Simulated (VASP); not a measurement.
# Co (P6_3/mmc) in VASP: further runs, part 2 of 3

VASP 6.6.1. The steps go on from the part before.

## (3) Electric field gradients, PBEsol, collinear spin, ferromagnetic start (10.90 Å³/atom)

This run uses another cell than the first one, of 10.90 Å³/atom.

Contents of INCAR:

```
PREC = Accurate
ENCUT = 520
EDIFF = 1E-8
ISMEAR = -1
SIGMA = 0.05
LREAL = F
LASPH = T
NELM = 150
ALGO = Normal
ISIF = 2
LWAVE = F
LCHARG = F
ISPIN = 2
MAGMOM = 2 2
LORBIT = 11
LMAXMIX = 4
GGA = PS
LEFG = T
NBANDS = 20
```

Contents of KPOINTS:

```
Automatic mesh
0
Gamma
  19 19 10
```

Contents of POSCAR:

```
Co
1.0
    2.4935546764      0.0000000000      0.0000000000
   -1.2467773382      2.1594816955      0.0000000000
    0.0000000000      0.0000000000      4.0496739422
Co
2
Direct
    0.3333333333      0.6666666667      0.2500000000
    0.6666666667      0.3333333333      0.7500000000
```

Potentials or basis: VASP PAW PBE potentials, release 64 (Co).

Launch:

```console
cat potpaw_PBE.64/Co/POTCAR > POTCAR
mpirun -np 1 vasp_std > vasp.out
```

OUTCAR:

```text
PREC = Accurate
   ENCUT = 520
   EDIFF = 1E-8
   ISMEAR = -1
   LREAL = F
   LASPH = T
   NELM = 150
   ISIF = 2
   ISPIN = 2
   LORBIT = 11
   GGA = PS

 ion  position               nearest neighbor table
   1  0.333  0.667  0.250-   2 2.48   2 2.48   2 2.48   2 2.48   2 2.48   2 2.48
   2  0.667  0.333  0.750-   1 2.48   1 2.48   1 2.48   1 2.48   1 2.48   1 2.48

  LATTYP: Found a hexagonal cell.
 ALAT       =     2.4935546764
 C/A-ratio  =     1.6240566050

  Lattice vectors:

 A1 = (   2.4935546764,   0.0000000000,   0.0000000000)
 A2 = (  -1.2467773382,   2.1594816955,   0.0000000000)
 A3 = (   0.0000000000,   0.0000000000,   4.0496739422)

Analysis of symmetry for initial positions (statically):
=====================================================================
 Subroutine PRICEL returns:
 Original cell was already a primitive cell.

 Routine SETGRP: Setting up the symmetry group for a
 hexagonal supercell.

 Subroutine GETGRP returns: Found 24 space group operations
 (whereof 12 operations were pure point group operations)
 out of a pool of 24 trial point group operations.

The static configuration has the point symmetry D_3d.
 The point group associated with its full space group is D_6h.

Analysis of symmetry for dynamics (positions and initial velocities):
=====================================================================
 Subroutine PRICEL returns:
 Original cell was already a primitive cell.

 Routine SETGRP: Setting up the symmetry group for a
 hexagonal supercell.

 Subroutine GETGRP returns: Found 24 space group operations
 (whereof 12 operations were pure point group operations)
 out of a pool of 24 trial point group operations.

The dynamic configuration has the point symmetry D_3d.
 The point group associated with its full space group is D_6h.

Analysis of structural, dynamic, and magnetic symmetry:
=====================================================================
 Subroutine PRICEL returns:
 Original cell was already a primitive cell.

 Routine SETGRP: Setting up the symmetry group for a
 hexagonal supercell.

 Subroutine GETGRP returns: Found 24 space group operations
 (whereof 12 operations were pure point group operations)
 out of a pool of 24 trial point group operations.

The overall configuration has the point symmetry D_3d.
 The point group associated with its full space group is D_6h.

 Subroutine INISYM returns: Found 24 space group operations
 (whereof 12 operations are pure point group operations),
 and found     1 'primitive' translations

----------------------------------------------------------------------------------------

                                     Primitive cell

  volume of cell :      21.8066

  direct lattice vectors                    reciprocal lattice vectors
     2.493554676  0.000000000  0.000000000     0.401033917  0.231537040  0.000000000
    -1.246777338  2.159481695  0.000000000     0.000000000  0.463074080  0.000000000
     0.000000000  0.000000000  4.049673942     0.000000000  0.000000000  0.246933460

  length of vectors
     2.493554676  2.493554676  4.049673942     0.463074080  0.463074080  0.246933460
[... 112 lines left out ...]
 spin polarized calculation
  energy-cutoff  :      520.00
  volume of cell :       21.81
 maximum number of plane-waves:       606
 NGX is ok and might be reduce to    20
   NGX =  9   NGY =  9   NGZ = 15

 number of electron      18.0000000 magnetization       3.2165784

 Free energy of the ion-electron system (eV)
  ---------------------------------------------------
  ext. energy  EPLUGINS =         0.00000000
  ---------------------------------------------------
  free energy    TOTEN  =       -15.43605324 eV

  energy without entropy =      -15.42080985  energy(sigma->0) =      -15.42843154

 E-fermi :  10.0005     XC(G=0): -13.5493

 val. band max:        9.9980363446   @ k =   0.3684   0.0526   0.5000
 cond. band min:      10.0136490840   @ k =   0.2105   0.1579   0.0000
 fundamental gap:      0.0156127395
 Fermi energy:        10.0004986295

 spin component 1

 k-point     1 :       0.0000    0.0000    0.0000
  band No.  band energies     occupation
      1       1.0587      1.00000
      2       4.8742      1.00000
      3       7.3919      1.00000
      4       7.4388      1.00000
      5       7.4388      1.00000
      6       7.7452      1.00000
[... 541 lines left out ...]
     19      33.1594      0.00000
     20      34.8400      0.00000

 [... further k-points ...]

 spin component 2

 k-point     1 :       0.0000    0.0000    0.0000
  band No.  band energies     occupation
      1       1.1150      1.00000
      2       5.8253      1.00000
      3       9.0022      1.00000
      4       9.0557      1.00000
      5       9.0557      1.00000
      6       9.4136      0.99999
[... 541 lines left out ...]
     19      33.5154      0.00000
     20      35.2287      0.00000

 [... further k-points ...]

------------------------ aborting loop because EDIFF is reached ----------------------------------------

  FORCE on cell =-STRESS in cart. coord.  units (eV):
  Direction    XX          YY          ZZ          XY          YZ          ZX
  --------------------------------------------------------------------------------------
  -------------------------------------------------------------------------------------
  Total       -1.4793127     -1.4793127     -1.7073254     -0.0000000      0.0000000      0.0000000
  in kB     -108.6881252   -108.6881252   -125.4406782     -0.0000000      0.0000000      0.0000000
  external PRESSURE =    -114.2723095 kB  Pullay stress =       0.0000000 kB

 VOLUME and BASIS-vectors are now :
 -----------------------------------------------------------------------------
  energy-cutoff  :      520.00
  volume of cell :       21.81
      direct lattice vectors                 reciprocal lattice vectors
     2.493554676  0.000000000  0.000000000     0.401033917  0.231537040  0.000000000
    -1.246777338  2.159481695  0.000000000     0.000000000  0.463074080  0.000000000
     0.000000000  0.000000000  4.049673942     0.000000000  0.000000000  0.246933460

 POSITION                                       TOTAL-FORCE (eV/Angst)
 -----------------------------------------------------------------------------------
     -0.00000      1.43965      1.01242         0.000000     -0.000000      0.000000
      1.24678      0.71983      3.03726        -0.000000      0.000000      0.000000
 -----------------------------------------------------------------------------------
    total drift:                               -0.000000     -0.000000     -0.000000

  FREE ENERGIE OF THE ION-ELECTRON SYSTEM (eV)
  ---------------------------------------------------
  free  energy   TOTEN  =       -15.4360532440 eV

  energy  without entropy=      -15.4208098454  energy(sigma->0) =      -15.42843154

 Electric field gradients (V/A^2)
---------------------------------------------------------------------
 ion       V_xx      V_yy      V_zz      V_xy      V_xz      V_yz
---------------------------------------------------------------------
   1       1.096     1.094    -2.190    -0.001     0.000    -0.000
   2       1.096     1.094    -2.190    -0.001    -0.000     0.000
---------------------------------------------------------------------

 Electric field gradients after diagonalization (V/A^2)
 (convention: |V_zz| > |V_xx| > |V_yy|)
----------------------------------------------------------------------
 ion       V_xx      V_yy      V_zz     asymmetry (V_yy - V_xx)/ V_zz
----------------------------------------------------------------------
   1       1.097     1.094    -2.190       0.002
   2       1.097     1.094    -2.190       0.002
----------------------------------------------------------------------

           NMR quadrupolar parameters

 Cq : quadrupolar parameter    Cq=e*Q*V_zz/h
 eta: asymmetry parameters     (V_yy - V_xx)/ V_zz
 Q  : nuclear electric quadrupole moment in mb (millibarn)
----------------------------------------------------------------------
 ion       Cq(MHz)       eta       Q (mb)
----------------------------------------------------------------------
   1      -0.005       0.002       1.000
   2      -0.005       0.002       1.000
----------------------------------------------------------------------

 total charge

# of ion       s       p       d       tot
------------------------------------------
    1        0.487   0.520   7.254   8.261
    2        0.487   0.520   7.254   8.261
--------------------------------------------------
tot          0.974   1.040  14.508  16.522

 magnetization (x)

# of ion       s       p       d       tot
------------------------------------------
    1       -0.015  -0.051   1.690   1.625
    2       -0.015  -0.051   1.690   1.625
--------------------------------------------------
tot         -0.029  -0.102   3.380   3.249
```

stdout:

```text
POSCAR found type information on POSCAR Co
 POSCAR found :  1 types and       2 ions
 scaLAPACK will be used
 -----------------------------------------------------------------------------
|                                                                             |
|                                                                             |
|     You enforced a specific xc type in the INCAR file but a different       |
|     I HOPE YOU KNOW WHAT YOU ARE DOING!                                     |
|                                                                             |
 -----------------------------------------------------------------------------

 LDA part: xc-table for (Slater+PW92), standard interpolation
 POSCAR, INCAR and KPOINTS ok, starting setup
 FFT: planning ... GRIDC
 FFT: planning ... GRID_SOFT
 FFT: planning ... GRID
 WAVECAR not read
 entering main loop
ion   1

ion   2
```

Wall time 3.2 min (1 thread of Oxide Virtual Turin-like, shared host); peak memory 0.22 GiB.

Results:

* Free energy: -15.4361 eV
* Pressure: -11.4 GPa
* Net moment: 3.22 μB per cell
* Site moments: Co +1.62 μB
* Largest electric field gradient by atom: Co -2.2 V/Å²
* Valence electrons inside the program's atomic spheres: Co 8.26

Stress tensor (GPa, compression positive):
```
-10.87   0.00   0.00
  0.00 -10.87   0.00
  0.00   0.00 -12.54
```

Electric field gradients, principal values (V/Å²):
```csv
atom,least,middle,greatest (by size)
1 Co,1.094,1.097,-2.190
2 Co,1.094,1.097,-2.190
```

Caveat: the cell stands under tension; without QUAD_EFG the Cq values of the log hold for a quadrupole moment of 1 mb, not for the nuclei; the PAW data sets were made with another functional, which shifts forces and pressure a little.

## (4) Electric field gradients, PBEsol, collinear spin, ferromagnetic start (10.79 Å³/atom)

This run uses another cell than the first one, of 10.79 Å³/atom.

Contents of INCAR:

```
SYSTEM = Co
PREC = Accurate ; ENCUT = 520
EDIFF = 1E-8 ; ISMEAR = -1
SIGMA = 0.05 ; LREAL = .FALSE.
LASPH = .TRUE. ; NELM = 150
ALGO = Normal ; ISIF = 2
LWAVE = .FALSE. ; LCHARG = .FALSE.
ISPIN = 2 ; MAGMOM = 2 2
LORBIT = 11 ; LMAXMIX = 4
GGA = PS ; LEFG = .TRUE.
NBANDS = 20
```

Contents of KPOINTS:

```
regular mesh
0
G
  19 19 10
  0 0 0
```

Contents of POSCAR:

```
Co
1.0
    2.4849561438      0.0000000000      0.0000000000
   -1.2424780719      2.1520351478      0.0000000000
    0.0000000000      0.0000000000      4.0357094384
Co
2
Direct
    0.3333333333      0.6666666667      0.2500000000
    0.6666666667      0.3333333333      0.7500000000
```

Potentials or basis: VASP PAW PBE potentials, release 64 (Co).

Launch:

```console
cat potpaw_PBE.64/Co/POTCAR > POTCAR
mpirun -np 1 vasp_std > vasp.out
```

OUTCAR:

```text
SYSTEM = Co
   PREC = Accurate
   ENCUT = 520
   EDIFF = 1E-8
   ISMEAR = -1
   LREAL = .FALSE.
   LASPH = .TRUE.
   NELM = 150
   ISIF = 2
   ISPIN = 2
   LORBIT = 11
   GGA = PS

 ion  position               nearest neighbor table
   1  0.333  0.667  0.250-   2 2.48   2 2.48   2 2.48   2 2.48   2 2.48   2 2.48
   2  0.667  0.333  0.750-   1 2.48   1 2.48   1 2.48   1 2.48   1 2.48   1 2.48

  LATTYP: Found a hexagonal cell.
 ALAT       =     2.4849561438
 C/A-ratio  =     1.6240566050

  Lattice vectors:

 A1 = (   2.4849561438,   0.0000000000,   0.0000000000)
 A2 = (  -1.2424780719,   2.1520351478,   0.0000000000)
 A3 = (   0.0000000000,   0.0000000000,   4.0357094384)

[... 1349 lines left out ...]
 Electric field gradients after diagonalization (V/A^2)
 (convention: |V_zz| > |V_xx| > |V_yy|)
----------------------------------------------------------------------
 ion       V_xx      V_yy      V_zz     asymmetry (V_yy - V_xx)/ V_zz
----------------------------------------------------------------------
   1       1.180     1.178    -2.357       0.001
   2       1.180     1.178    -2.357       0.001
----------------------------------------------------------------------

           NMR quadrupolar parameters

 Cq : quadrupolar parameter    Cq=e*Q*V_zz/h
 eta: asymmetry parameters     (V_yy - V_xx)/ V_zz
 Q  : nuclear electric quadrupole moment in mb (millibarn)
----------------------------------------------------------------------
 ion       Cq(MHz)       eta       Q (mb)
----------------------------------------------------------------------
   1      -0.006       0.001       1.000
   2      -0.006       0.001       1.000
----------------------------------------------------------------------

 total charge

# of ion       s       p       d       tot
------------------------------------------
    1        0.491   0.529   7.261   8.281
    2        0.491   0.529   7.261   8.281
--------------------------------------------------
tot          0.982   1.058  14.523  16.563

 magnetization (x)

# of ion       s       p       d       tot
------------------------------------------
    1       -0.015  -0.051   1.679   1.613
    2       -0.015  -0.051   1.679   1.613
--------------------------------------------------
tot         -0.030  -0.102   3.358   3.226
```

Run time: 4.5 min. Hardware: 1 thread of Oxide Virtual Turin-like, shared host; peak memory 0.21 GiB.

Results:

* Free energy: -15.4507 eV
* Pressure: -9.5 GPa
* Net moment: 3.20 μB per cell
* Site moments: Co +1.61 μB
* Largest electric field gradient by atom: Co -2.4 V/Å²
* Valence electrons inside the program's atomic spheres: Co 8.28

Electric field gradients, principal values (V/Å²):
```
atom  least  middle  greatest (by size)
1 Co  1.178   1.180              -2.357
2 Co  1.178   1.180              -2.357
```

Caveat: the cell stands under tension; without QUAD_EFG the Cq values of the log hold for a quadrupole moment of 1 mb, not for the nuclei; the PAW data sets were made with another functional, which shifts forces and pressure a little.

(Continued in part 3 of 3.)
